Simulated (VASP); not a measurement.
# Ti2AlC (P6_3/mmc) in VASP: further runs

Ti2AlC is run at these levels: LDA; tasks: single point, relaxation of cell and atoms.

All numbers are computed with VASP 6.6.1; they aren't measurements. Logs are shortened: lines on timing, memory, paths and dates and some standing lists are left out, and cuts for length are marked.

### Step 1. The cell of the first run

It takes space group P6_3/mmc (No. 194, hexagonal). The conventional cell has a = 3.013 Å, b = 3.013 Å, c = 13.523 Å, α = 90.00°, β = 90.00°, γ = 120.00°. Within 2.7 Å of Ti (site symmetry 3m) lie 3 C at 2.08 Å. Within 3.9 Å of Al (site symmetry -6m2) lie 6 Ti at 2.84 Å and 6 Al at 3.01 Å and 6 C at 3.80 Å. Within 2.7 Å of C (site symmetry -3m) lie 6 Ti at 2.08 Å.

### Step 2. Single point, LDA

The input, INCAR:

```
SYSTEM = Ti2AlC
  PREC = Accurate
  ENCUT = 600
  EDIFF = 1E-6
  ISMEAR = -1
  SIGMA = 0.15
  LREAL = .False.
  LASPH = .True.
  NELM = 120
  ALGO = Normal
  ISIF = 2
  LWAVE = .False.
  LCHARG = .False.
  NBANDS = 41
  GGA_COMPAT = .False.
```

The input, KPOINTS:

```
Automatic mesh
0
Gamma
  12 12 4
  0 0 0
```

The input, POSCAR:

```
Ti2AlC
1.0
    3.0130052360      0.0000000000      0.0000000000
   -1.5065026180      2.6093390761      0.0000000000
    0.0000000000      0.0000000000     13.5233498379
Ti Al C
4 2 2
Direct
    0.3333333333      0.6666666667      0.0837077118
    0.6666666667      0.3333333333      0.5837077118
    0.6666666667      0.3333333333      0.9162922882
    0.3333333333      0.6666666667      0.4162922882
    0.3333333333      0.6666666667      0.7500000000
    0.6666666667      0.3333333333      0.2500000000
    0.0000000000      0.0000000000      0.0000000000
    0.0000000000      0.0000000000      0.5000000000
```

Potentials or basis: VASP PAW LDA potentials, release 64 (Ti_sv, Al, C).

Command:

```bash
> cat potpaw_LDA.64/Ti_sv/POTCAR potpaw_LDA.64/Al/POTCAR potpaw_LDA.64/C/POTCAR > POTCAR
> mpirun -np 1 vasp_std > vasp.out
```

OUTCAR:

```text
SYSTEM = Ti2AlC
   PREC = Accurate
   ENCUT = 600
   EDIFF = 1E-6
   ISMEAR = -1
   LREAL = .False.
   LASPH = .True.
   NELM = 120
   ISIF = 2

 ion  position               nearest neighbor table
   1  0.333  0.667  0.084-   7 2.08   7 2.08   7 2.08   6 2.84   6 2.84   6 2.84   3 2.86   3 2.86
                             3 2.86
   2  0.667  0.333  0.584-   8 2.08   8 2.08   8 2.08   5 2.84   5 2.84   5 2.84   4 2.86   4 2.86
                             4 2.86
   3  0.667  0.333  0.916-   7 2.08   7 2.08   7 2.08   5 2.84   5 2.84   5 2.84   1 2.86   1 2.86
                             1 2.86
   4  0.333  0.667  0.416-   8 2.08   8 2.08   8 2.08   6 2.84   6 2.84   6 2.84   2 2.86   2 2.86
                             2 2.86
   5  0.333  0.667  0.750-   2 2.84   3 2.84   2 2.84   3 2.84   2 2.84   3 2.84
   6  0.667  0.333  0.250-   1 2.84   4 2.84   1 2.84   4 2.84   1 2.84   4 2.84
   7  0.000  0.000  0.000-   1 2.08   3 2.08   1 2.08   3 2.08   3 2.08   1 2.08
   8  0.000  0.000  0.500-   2 2.08   4 2.08   4 2.08   2 2.08   2 2.08   4 2.08

  LATTYP: Found a hexagonal cell.
 ALAT       =     3.0130052360
 C/A-ratio  =     4.4883260329

  Lattice vectors:

 A1 = (   3.0130052360,   0.0000000000,   0.0000000000)
 A2 = (  -1.5065026180,   2.6093390761,   0.0000000000)
 A3 = (   0.0000000000,   0.0000000000,  13.5233498379)

Analysis of symmetry for initial positions (statically):
=====================================================================
 Subroutine PRICEL returns:
 Original cell was already a primitive cell.

 Routine SETGRP: Setting up the symmetry group for a
 hexagonal supercell.

 Subroutine GETGRP returns: Found 24 space group operations
 (whereof 12 operations were pure point group operations)
 out of a pool of 24 trial point group operations.

The static configuration has the point symmetry D_3d.
 The point group associated with its full space group is D_6h.

Analysis of symmetry for dynamics (positions and initial velocities):
=====================================================================
 Subroutine PRICEL returns:
 Original cell was already a primitive cell.

 Routine SETGRP: Setting up the symmetry group for a
 hexagonal supercell.

 Subroutine GETGRP returns: Found 24 space group operations
 (whereof 12 operations were pure point group operations)
 out of a pool of 24 trial point group operations.

The dynamic configuration has the point symmetry D_3d.
 The point group associated with its full space group is D_6h.

 Subroutine INISYM returns: Found 24 space group operations
 (whereof 12 operations are pure point group operations),
 and found     1 'primitive' translations

----------------------------------------------------------------------------------------

                                     Primitive cell

  volume of cell :     106.3199

  direct lattice vectors                    reciprocal lattice vectors
     3.013005236  0.000000000  0.000000000     0.331894544  0.191619405  0.000000000
    -1.506502618  2.609339076  0.000000000     0.000000000  0.383238809  0.000000000
     0.000000000  0.000000000 13.523349838     0.000000000  0.000000000  0.073946175

  length of vectors
     3.013005236  3.013005236 13.523349838     0.383238809  0.383238809  0.073946175

  position of ions in fractional coordinates (direct lattice)
     0.333333333  0.666666667  0.083707712
     0.666666667  0.333333333  0.583707712
     0.666666667  0.333333333  0.916292288
     0.333333333  0.666666667  0.416292288
     0.333333333  0.666666667  0.750000000
     0.666666667  0.333333333  0.250000000
     0.000000000  0.000000000  0.000000000
     0.000000000  0.000000000  0.500000000

  ion indices of the primitive-cell ions
   primitive index   ion index
                 1           1
                 2           2
                 3           3
                 4           4
                 5           5
                 6           6
                 7           7
                 8           8

----------------------------------------------------------------------------------------

 KPOINTS: Automatic mesh

Automatic generation of k-mesh.
 Grid dimensions read from file:
 generate k-points for:   12   12    4

 Generating k-lattice:

  Cartesian coordinates                     Fractional coordinates (reciprocal lattice)
     0.027657879  0.015968284  0.000000000     0.083333333  0.000000000  0.000000000
     0.000000000  0.031936567  0.000000000     0.000000000  0.083333333  0.000000000
     0.000000000  0.000000000  0.018486544     0.000000000  0.000000000  0.250000000

  Length of vectors
     0.031936567  0.031936567  0.018486544

  Shift w.r.t. Gamma in fractional coordinates (k-lattice)
     0.000000000  0.000000000  0.000000000

 Subroutine IBZKPT returns following result:
 ===========================================

 Found     57 irreducible k-points:

 Following reciprocal coordinates:
            Coordinates               Weight
  0.000000  0.000000  0.000000      1.000000
  0.083333  0.000000  0.000000      6.000000
  0.166667  0.000000  0.000000      6.000000
  0.250000  0.000000  0.000000      6.000000
  0.333333  0.000000  0.000000      6.000000
  0.416667  0.000000  0.000000      6.000000
[... 16 lines left out ...]
  0.250000  0.000000  0.250000     12.000000
  0.333333  0.000000  0.250000     12.000000
 [... further k-points ...]
   k-points           NKPTS =     57   k-points in BZ     NKDIM =     57   number of bands    NBANDS=     41
   number of dos      NEDOS =    301   number of ions     NIONS =      8
   total plane-waves  NPLWV =  62208
   dimension x,y,z NGX =    24 NGY =   24 NGZ =  108
   dimension x,y,z NGXF=    48 NGYF=   48 NGZF=  216
   ions per type =               4   2   2
   NGX,Y,Z   is equivalent  to a cutoff of  13.24, 13.24, 13.28 a.u.
   NGXF,Y,Z  is equivalent  to a cutoff of  26.48, 26.48, 26.55 a.u.
 SYSTEM =  Ti2AlC
   PREC   = accura    normal or accurate (medium, high low for compatibility)
   ISTART =      0    job   : 0-new  1-cont  2-samecut
   ICHARG =      2    charge: 1-file 2-atom 10-const
   ISPIN  =      1    spin polarized calculation?
   LNONCOLLINEAR =      F non collinear calculations
   LSORBIT =      F    spin-orbit coupling
   LASPH  =      T    aspherical Exc in radial PAW
   ENCUT  =  600.0 eV  44.10 Ry    6.64 a.u.   6.02  6.02 27.01*2*pi/ulx,y,z
   NELM   =    120;   NELMIN=  2; NELMDL= -5     # of ELM steps
   EDIFF  = 0.1E-05   stopping-criterion for ELM
   LREAL  =      F    real-space projection
   EDIFFG = 0.1E-04   stopping-criterion for IOM
   NSW    =      0    number of steps for IOM
   IBRION =     -1    ionic relax: 0-MD 1-quasi-New 2-CG
   NFREE  =      0    steps in history (QN), initial steepest desc. (CG)
   ISIF   =      2    stress and relaxation
   ISYM   =      2    0-nonsym 1-usesym 2-fastsym
   POTIM  = 0.5000    time-step for ionic-motion
   TEBEG  =    0.0;   TEEND  =   0.0 temperature during run
   PSTRESS=    0.0 pullay stress
   NELECT =      62.0000    total number of electrons
   NUPDOWN=      -1.0000    fix difference up-down
   EMIN   =  10.00;   EMAX   =-10.00  energy-range for DOS
   EFERMI =   0.00;   METHOD = LEGACY
   ISMEAR =    -1;   SIGMA  =   0.15  broadening in eV -4-tet -1-fermi 0-gaus
   EFERMI_NEDOS =   21; number of points for ismear=-14 and -15
   IALGO  =     38    algorithm
   IMIX   =      4    mixing-type and parameters
     AMIX     =   0.40;   BMIX     =  1.00
     AMIX_MAG =   1.60;   BMIX_MAG =  1.00
  volume/ion in A,a.u.               =      13.29        89.69
  Fermi-wavevector in a.u.,A,eV,Ry     =   1.367730  2.584636 25.452234  1.870686
  Thomas-Fermi vector in A             =   2.493757
   LORBIT       =      0    0 simple, 1 ext, 2 COOP (PROOUT), +10 PAW based schemes
   GGA     = CA    functional components
   LHFCALC =     F    Hartree Fock is set to
   AEXX    =    0.0000 exact exchange contribution
   IVDW    =     0    specifies the selected vdW correction
   LEPSILON=     F    determine dielectric tensor
   LRPA    =     F    only Hartree local field effects (RPA)
 non-spin polarized calculation
  energy-cutoff  :      600.00
  volume of cell :      106.32
 maximum number of plane-waves:      3606
   NGX = 13   NGY = 13   NGZ = 55

 number of electron      62.0000012 magnetization

 Free energy of the ion-electron system (eV)
  ---------------------------------------------------
  ext. energy  EPLUGINS =         0.00000000
  ---------------------------------------------------
  free energy    TOTEN  =       -69.06814111 eV

  energy without entropy =      -68.82414865  energy(sigma->0) =      -68.94614488

 E-fermi :   8.2580     XC(G=0): -11.8239

 val. band max:        8.2366489211   @ k =   0.3333   0.3333   0.2500
 cond. band min:       8.2623676606   @ k =   0.2500   0.0833   0.2500
 fundamental gap:      0.0257187394
 Fermi energy:         8.2580452196

 k-point     1 :       0.0000    0.0000    0.0000
  band No.  band energies     occupation
      1     -47.4670      2.00000
      2     -47.4670      2.00000
      3     -47.3768      2.00000
      4     -47.3768      2.00000
      5     -24.4291      2.00000
      6     -24.4260      2.00000
[... 33 lines left out ...]
     40      11.0212      0.00000
     41      11.0836      0.00000

 k-point     2 :       0.0833    0.0000    0.0000
  band No.  band energies     occupation
      1     -47.4616      2.00000
      2     -47.4615      2.00000
      3     -47.3741      2.00000
      4     -47.3740      2.00000
      5     -24.4205      2.00000
      6     -24.4176      2.00000
[... 33 lines left out ...]
     40      11.0888      0.00000
     41      11.1540      0.00000

 k-point     3 :       0.1667    0.0000    0.0000
  band No.  band energies     occupation
      1     -47.4464      2.00000
      2     -47.4463      2.00000
      3     -47.3667      2.00000
      4     -47.3667      2.00000
      5     -24.3981      2.00000
      6     -24.3956      2.00000
[... 875 lines left out ...]
      2     -47.4248      2.00000
      3     -47.3574      2.00000
      4     -47.3574      2.00000
      5     -24.3718      2.00000
      6     -24.3704      2.00000
[... 33 lines left out ...]
     40      11.1985      0.00000
     41      11.4929      0.00000

 k-point    24 :       0.3333    0.0000    0.2500
  band No.  band energies     occupation
      1     -47.4017      2.00000
      2     -47.4017      2.00000
      3     -47.3495      2.00000
      4     -47.3495      2.00000
      5     -24.3608      2.00000
      6     -24.3599      2.00000
[... 33 lines left out ...]
     40      11.1890      0.00000
     41      11.4135      0.00000

 [... further k-points ...]
[... 5 lines left out ...]
  --------------------------------------------------------------------------------------
  -------------------------------------------------------------------------------------
  Total        0.2093023      0.2093023      0.2261682      0.0000000     -0.0000000      0.0000000
  in kB        3.1540600      3.1540600      3.4082182      0.0000000     -0.0000000      0.0000000
  external PRESSURE =       3.2387794 kB  Pullay stress =       0.0000000 kB

 VOLUME and BASIS-vectors are now :
 -----------------------------------------------------------------------------
  energy-cutoff  :      600.00
  volume of cell :      106.32
      direct lattice vectors                 reciprocal lattice vectors
     3.013005236  0.000000000  0.000000000     0.331894544  0.191619405  0.000000000
    -1.506502618  2.609339076  0.000000000     0.000000000  0.383238809  0.000000000
     0.000000000  0.000000000 13.523349838     0.000000000  0.000000000  0.073946175

 POSITION                                       TOTAL-FORCE (eV/Angst)
 -----------------------------------------------------------------------------------
     -0.00000      1.73956      1.13201        -0.000000     -0.000000      0.046095
      1.50650      0.86978      7.89368         0.000000      0.000000      0.046095
      1.50650      0.86978     12.39134        -0.000000      0.000000     -0.046095
     -0.00000      1.73956      5.62967        -0.000000     -0.000000     -0.046095
     -0.00000      1.73956     10.14251         0.000000      0.000000     -0.000000
      1.50650      0.86978      3.38084         0.000000      0.000000     -0.000000
      0.00000      0.00000      0.00000         0.000000      0.000000      0.000000
      0.00000      0.00000      6.76167         0.000000      0.000000      0.000000
 -----------------------------------------------------------------------------------
    total drift:                                0.000000     -0.000000      0.000000

  FREE ENERGIE OF THE ION-ELECTRON SYSTEM (eV)
  ---------------------------------------------------
  free  energy   TOTEN  =       -69.0681411071 eV

  energy  without entropy=      -68.8241486544  energy(sigma->0) =      -68.94614488
```

It took 7.6 min on 1 thread of Oxide Virtual Turin-like, shared host; peak memory 0.33 GiB.

Results:

```yaml
Free_energy: -69.0681 eV
Pressure: 0.3 GPa
Largest_force: 0.046 eV/Å
Band_gap_on_the_k_mesh: zero (bands 31 and 32 overlap by 1.74 eV)
```

Forces on the atoms (eV/Å):
```
Ti   0.000  0.000  0.046
Ti   0.000  0.000  0.046
Ti   0.000  0.000 -0.046
Ti   0.000  0.000 -0.046
Al   0.000  0.000  0.000
Al   0.000  0.000  0.000
C    0.000  0.000  0.000
C    0.000  0.000  0.000
```

(Continued in part 2 of 2.)

The gap in the log of VASP goes by the Fermi energy; the results here count the filled bands.